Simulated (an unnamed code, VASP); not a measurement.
## ZnInO: VASP beside the unnamed code

```xyz
6
Lattice="3.1739 0.0000 0.0000 0.0000 3.1739 0.0000 0.0000 0.0000 8.0351" Properties=species:S:1:pos:R:3 pbc="T T T"
Zn    0.0000    1.5869    2.6918
Zn    1.5869    0.0000    5.3434
In    0.0000    1.5869    7.2316
In    1.5869    0.0000    0.8035
O     0.0000    1.5869    4.9577
O     1.5869    0.0000    3.0775
```

Change from the starting cell: species swapped into the TaMoN type (P4/nmm, No. 129).

Alike in both runs: task relaxation of cell and atoms; functional PBE; k mesh 6 × 6 × 2; occupations gaussian, width 0.1 eV; no spin polarisation.

|  | VASP | unnamed code |
| --- | --- | --- |
| version | VASP 6.6.1 | unnamed code |
| potentials or method | VASP PAW PBE potentials, release 64 (Zn, In_d, O), cutoff 600 eV | scalar-relativistic, plane waves, PAW |
| valence electrons in the cell | 62 | 62 |

|  | VASP | unnamed code | unnamed code less VASP |
| --- | --- | --- | --- |
| gap on the k mesh at the Fermi level, each at its own relaxed structure (eV) | none | none | - |
| relaxed volume (Å³/atom) | 16.10 | 16.59 | +0.487 |
| relaxed cell length with the largest relative difference (Å) | 10.579 | 11.084 | +0.5052 |

A gap of «none» marks a metal or a gap that the smearing closes.

The k mesh is coarse, so the values compare programs but aren't converged. Noted on VASP's run: the volume moved by over 15 %.

Run times:

- unnamed code: 227 s of wall time on 1 thread of an Intel Xeon at 2.5 GHz (Skylake/Cascade Lake), started by `dft run input.yaml --threads 1 --pin off --max-ram 2560MiB --backend cpu --events-out ev --progress --plain --runs-dir out`.

Each time is that of a single run on a host shared with other jobs, which can slow it. The unnamed code's time covers its whole relaxation, of 19 steps. The unnamed code was a development build.
